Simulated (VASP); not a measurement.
# BeSe2 (P6/mmm) in VASP: notebook, part 2 of 2

VASP 6.6.1. The steps go on from the part before.

### Step 3. Single point, PBE

INCAR

```
SYSTEM = BeSe2
ALGO = Normal
EDIFF = 1E-6
ENCUT = 600
GGA = PE
GGA_COMPAT = .False.
ISIF = 2
ISMEAR = 0
LASPH = .True.
LCHARG = .False.
LREAL = .False.
LWAVE = .False.
NBANDS = 23
NELM = 120
PREC = Accurate
SIGMA = 0.2
```

KPOINTS

```
k-points
0
Gamma
  4 4 2
  0 0 0
```

POSCAR

```
BeSe2
1.0
    5.3333979988     -0.0000000032      0.0000000000
   -2.6666989966      4.6188581571      0.0000000000
    0.0000000000      0.0000000000      6.2847731848
Be Se
2 4
Direct
    0.0000000000      0.0000000000      0.8188132642
    0.0000000000      0.0000000000      0.1811867358
    0.5000000000      0.0000000000      0.0000000000
    0.0000000000      0.5000000000      0.0000000000
    0.5000000000      0.5000000000      0.0000000000
    0.0000000000      0.0000000000      0.5000000000
```

Potentials or basis: VASP PAW PBE potentials, release 64 (Be, Se).

On the command line:

```
$ cat potpaw_PBE.64/Be/POTCAR potpaw_PBE.64/Se/POTCAR > POTCAR
$ mpirun -np 1 vasp_std > vasp.out
```

OUTCAR:

```text
SYSTEM = BeSe2
   EDIFF = 1E-6
   ENCUT = 600
   GGA = PE
   ISIF = 2
   ISMEAR = 0
   LASPH = .True.
   LREAL = .False.
   NELM = 120
   PREC = Accurate

 ion  position               nearest neighbor table
   1  0.000  0.000  0.819-   6 2.00   2 2.28
   2  0.000  0.000  0.181-   6 2.00   1 2.28
   3  0.500  0.000  0.000-   5 2.67   5 2.67   4 2.67   4 2.67
   4  0.000  0.500  0.000-   5 2.67   5 2.67   3 2.67   3 2.67
   5  0.500  0.500  0.000-   4 2.67   4 2.67   3 2.67   3 2.67
   6  0.000  0.000  0.500-   1 2.00   2 2.00

  LATTYP: Found a hexagonal cell.
 ALAT       =     5.3333979988
 C/A-ratio  =     1.1783806845

  Lattice vectors:

 A1 = (   5.3333979988,  -0.0000000032,   0.0000000000)
 A2 = (  -2.6666989966,   4.6188581571,   0.0000000000)
 A3 = (   0.0000000000,   0.0000000000,   6.2847731848)

Analysis of symmetry for initial positions (statically):
=====================================================================
 Subroutine PRICEL returns:
 Original cell was already a primitive cell.

 Routine SETGRP: Setting up the symmetry group for a
 hexagonal supercell.

 Subroutine GETGRP returns: Found 24 space group operations
 (whereof 24 operations were pure point group operations)
 out of a pool of 24 trial point group operations.

The static configuration has the point symmetry D_6h.

Analysis of symmetry for dynamics (positions and initial velocities):
=====================================================================
 Subroutine PRICEL returns:
 Original cell was already a primitive cell.

 Routine SETGRP: Setting up the symmetry group for a
 hexagonal supercell.

 Subroutine GETGRP returns: Found 24 space group operations
 (whereof 24 operations were pure point group operations)
 out of a pool of 24 trial point group operations.

The dynamic configuration has the point symmetry D_6h.

 Subroutine INISYM returns: Found 24 space group operations
 (whereof 24 operations are pure point group operations),
 and found     1 'primitive' translations

----------------------------------------------------------------------------------------

                                     Primitive cell

  volume of cell :     154.8204

  direct lattice vectors                    reciprocal lattice vectors
     5.333397999 -0.000000003  0.000000000     0.187497727  0.108251863  0.000000000
    -2.666698997  4.618858157  0.000000000     0.000000000  0.216503726  0.000000000
     0.000000000  0.000000000  6.284773185     0.000000000  0.000000000  0.159114732

  length of vectors
     5.333397999  5.333397999  6.284773185     0.216503726  0.216503726  0.159114732

  position of ions in fractional coordinates (direct lattice)
     0.000000000  0.000000000  0.818813264
     0.000000000  0.000000000  0.181186736
     0.500000000  0.000000000  0.000000000
     0.000000000  0.500000000  0.000000000
     0.500000000  0.500000000  0.000000000
     0.000000000  0.000000000  0.500000000

  ion indices of the primitive-cell ions
   primitive index   ion index
                 1           1
                 2           2
                 3           3
                 4           4
                 5           5
                 6           6

[... 28 lines left out ...]
  0.000000  0.000000  0.000000      1.000000
  0.250000 -0.000000  0.000000      6.000000
  0.500000 -0.000000  0.000000      3.000000
  0.250000  0.250000  0.000000      6.000000
  0.000000  0.000000  0.500000      1.000000
  0.250000 -0.000000  0.500000      6.000000
  0.500000 -0.000000  0.500000      3.000000
  0.250000  0.250000  0.500000      6.000000
   k-points           NKPTS =      8   k-points in BZ     NKDIM =      8   number of bands    NBANDS=     23
   number of dos      NEDOS =    301   number of ions     NIONS =      6
   total plane-waves  NPLWV = 115200
   dimension x,y,z NGX =    48 NGY =   48 NGZ =   50
   dimension x,y,z NGXF=    96 NGYF=   96 NGZF=  100
   ions per type =               2   4
   NGX,Y,Z   is equivalent  to a cutoff of  14.96, 14.96, 13.23 a.u.
   NGXF,Y,Z  is equivalent  to a cutoff of  29.92, 29.92, 26.45 a.u.
 SYSTEM =  BeSe2
   PREC   = accura    normal or accurate (medium, high low for compatibility)
   ISTART =      0    job   : 0-new  1-cont  2-samecut
   ICHARG =      2    charge: 1-file 2-atom 10-const
   ISPIN  =      1    spin polarized calculation?
   LNONCOLLINEAR =      F non collinear calculations
   LSORBIT =      F    spin-orbit coupling
   LASPH  =      T    aspherical Exc in radial PAW
   ENCUT  =  600.0 eV  44.10 Ry    6.64 a.u.  10.65 10.65 12.55*2*pi/ulx,y,z
   NELM   =    120;   NELMIN=  2; NELMDL= -5     # of ELM steps
   EDIFF  = 0.1E-05   stopping-criterion for ELM
   LREAL  =      F    real-space projection
   EDIFFG = 0.1E-04   stopping-criterion for IOM
   NSW    =      0    number of steps for IOM
   IBRION =     -1    ionic relax: 0-MD 1-quasi-New 2-CG
   NFREE  =      0    steps in history (QN), initial steepest desc. (CG)
   ISIF   =      2    stress and relaxation
   ISYM   =      2    0-nonsym 1-usesym 2-fastsym
   POTIM  = 0.5000    time-step for ionic-motion
   TEBEG  =    0.0;   TEEND  =   0.0 temperature during run
   PSTRESS=    0.0 pullay stress
   NELECT =      28.0000    total number of electrons
   NUPDOWN=      -1.0000    fix difference up-down
   EMIN   =  10.00;   EMAX   =-10.00  energy-range for DOS
   EFERMI =   0.00;   METHOD = LEGACY
   ISMEAR =     0;   SIGMA  =   0.20  broadening in eV -4-tet -1-fermi 0-gaus
   EFERMI_NEDOS =   21; number of points for ismear=-14 and -15
   IALGO  =     38    algorithm
   IMIX   =      4    mixing-type and parameters
     AMIX     =   0.40;   BMIX     =  1.00
     AMIX_MAG =   1.60;   BMIX_MAG =  1.00
  volume/ion in A,a.u.               =      25.80       174.13
  Fermi-wavevector in a.u.,A,eV,Ry     =   0.925802  1.749512 11.661680  0.857109
  Thomas-Fermi vector in A             =   2.051696
   LORBIT       =      0    0 simple, 1 ext, 2 COOP (PROOUT), +10 PAW based schemes
   GGA     = PE    functional components
   LHFCALC =     F    Hartree Fock is set to
   AEXX    =    0.0000 exact exchange contribution
   IVDW    =     0    specifies the selected vdW correction
   LEPSILON=     F    determine dielectric tensor
   LRPA    =     F    only Hartree local field effects (RPA)
 non-spin polarized calculation
 Gauss-broadening in eV      SIGMA  =   0.20
  energy-cutoff  :      600.00
  volume of cell :      154.82
 maximum number of plane-waves:      5233
 NGX is ok and might be reduce to    48
   NGX = 21   NGY = 21   NGZ = 25

 number of electron      27.9999996 magnetization

 Free energy of the ion-electron system (eV)
  ---------------------------------------------------
  ext. energy  EPLUGINS =         0.00000000
  ---------------------------------------------------
  free energy    TOTEN  =       -19.50725132 eV

  energy without entropy =      -19.47217050  energy(sigma->0) =      -19.48971091

 E-fermi :   1.2540     XC(G=0):  -7.9748

 val. band max:        1.2380844808   @ k =   0.2500  -0.0000   0.5000
 cond. band min:       1.4391811304   @ k =   0.5000  -0.0000   0.5000
 fundamental gap:      0.2010966497
 Fermi energy:         1.2540014022

 k-point     1 :       0.0000    0.0000    0.0000
  band No.  band energies     occupation
      1     -14.4002      2.00000
      2     -10.6155      2.00000
      3     -10.1929      2.00000
      4     -10.1929      2.00000
      5      -6.1191      2.00000
      6      -4.3552      2.00000
[... 197 lines left out ...]
     22       8.0695      0.00000
     23       8.3312      0.00000

------------------------ aborting loop because EDIFF is reached ----------------------------------------

  FORCE on cell =-STRESS in cart. coord.  units (eV):
  Direction    XX          YY          ZZ          XY          YZ          ZX
  --------------------------------------------------------------------------------------
  -------------------------------------------------------------------------------------
  Total       -0.1771384     -0.1771384     -0.0056452     -0.0000000     -0.0000000      0.0000000
  in kB       -1.8331379     -1.8331379     -0.0584203     -0.0000000     -0.0000000      0.0000000
  external PRESSURE =      -1.2415654 kB  Pullay stress =       0.0000000 kB

 VOLUME and BASIS-vectors are now :
 -----------------------------------------------------------------------------
  energy-cutoff  :      600.00
  volume of cell :      154.82
      direct lattice vectors                 reciprocal lattice vectors
     5.333397999 -0.000000003  0.000000000     0.187497727  0.108251863  0.000000000
    -2.666698997  4.618858157  0.000000000     0.000000000  0.216503726  0.000000000
     0.000000000  0.000000000  6.284773185     0.000000000  0.000000000  0.159114732

 POSITION                                       TOTAL-FORCE (eV/Angst)
 -----------------------------------------------------------------------------------
      0.00000      0.00000      5.14606        -0.000000     -0.000000      0.021755
      0.00000      0.00000      1.13872         0.000000      0.000000     -0.021755
      2.66670     -0.00000      0.00000         0.000000     -0.000000      0.000000
     -1.33335      2.30943      0.00000         0.000000     -0.000000      0.000000
      1.33335      2.30943      0.00000         0.000000     -0.000000      0.000000
      0.00000      0.00000      3.14239         0.000000     -0.000000      0.000000
 -----------------------------------------------------------------------------------
    total drift:                               -0.000000      0.000000      0.000000

  FREE ENERGIE OF THE ION-ELECTRON SYSTEM (eV)
  ---------------------------------------------------
  free  energy   TOTEN  =       -19.5072513176 eV

  energy  without entropy=      -19.4721705032  energy(sigma->0) =      -19.48971091
```

OSZICAR:

```text
N       E                     dE             d eps       ncg     rms          rms(c)
DAV:   1     0.141842054575E+03    0.14184E+03   -0.11670E+04   368   0.111E+03
DAV:   2    -0.715715756102E+01   -0.14900E+03   -0.14314E+03   508   0.181E+02
DAV:   3    -0.200152180660E+02   -0.12858E+02   -0.12730E+02   480   0.570E+01
DAV:   4    -0.202318387566E+02   -0.21662E+00   -0.21640E+00   456   0.842E+00
DAV:   5    -0.202341736303E+02   -0.23349E-02   -0.23344E-02   528   0.810E-01    0.751E+00
DAV:   6    -0.195715916163E+02    0.66258E+00   -0.10041E+00   502   0.455E+00    0.449E+00
DAV:   7    -0.195132517825E+02    0.58340E-01   -0.68850E-01   469   0.324E+00    0.165E+00
DAV:   8    -0.195157215538E+02   -0.24698E-02   -0.20132E-01   396   0.164E+00    0.395E-01
DAV:   9    -0.195070574970E+02    0.86641E-02   -0.48214E-02   438   0.840E-01    0.133E-01
DAV:  10    -0.195073563126E+02   -0.29882E-03   -0.38718E-03   438   0.248E-01    0.808E-02
DAV:  11    -0.195072304362E+02    0.12588E-03   -0.81845E-04   438   0.106E-01    0.179E-02
DAV:  12    -0.195072491277E+02   -0.18692E-04   -0.12000E-04   438   0.481E-02    0.219E-02
DAV:  13    -0.195072597078E+02   -0.10580E-04   -0.28801E-05   450   0.184E-02    0.124E-02
DAV:  14    -0.195072508507E+02    0.88571E-05   -0.38903E-05   455   0.196E-02    0.177E-03
DAV:  15    -0.195072513176E+02   -0.46689E-06   -0.27979E-06   436   0.687E-03
   1 F= -.19507251E+02 E0= -.19489711E+02  d E =-.350808E-01
```

It took 50 s on 1 thread of Intel Xeon 8481C, shared host; peak memory 0.32 GiB.

What came out:

* Free energy: -19.5073 eV
* Pressure: -0.1 GPa
* Largest force: 0.022 eV/Å
* Band gap on the k mesh: zero (bands 14 and 15 overlap by 0.51 eV)

Forces in eV/Å, atoms in the order of the input:
```
Be   0.000  0.000  0.022
Be   0.000  0.000 -0.022
Se   0.000  0.000  0.000
Se   0.000  0.000  0.000
Se   0.000  0.000  0.000
Se   0.000  0.000  0.000
```

Levels at points of the mesh, in eV from the Fermi level:
```tsv
k point	band 12	band 13	band 14	band 15	band 16	band 17
(0.00, 0.00, 0.00)	-0.59	-0.36	-0.36	2.73	2.90	2.90
(0.50, 0.00, 0.00)	-1.75	-1.21	-0.82	-0.53	1.64	3.52
(0.00, 0.00, 0.50)	-0.98	-0.40	-0.40	2.73	3.59	3.59
(0.50, 0.00, 0.50)	-1.72	-1.63	-0.43	0.19	1.67	2.31
```

Caveat: the k points lie up to 0.50 Å⁻¹ apart, too coarse for converged energies and pressures of a metal; semilocal functionals underestimate gaps, and a narrow one can read as zero.

The gap in the log of VASP goes by the Fermi energy; the results here count the filled bands.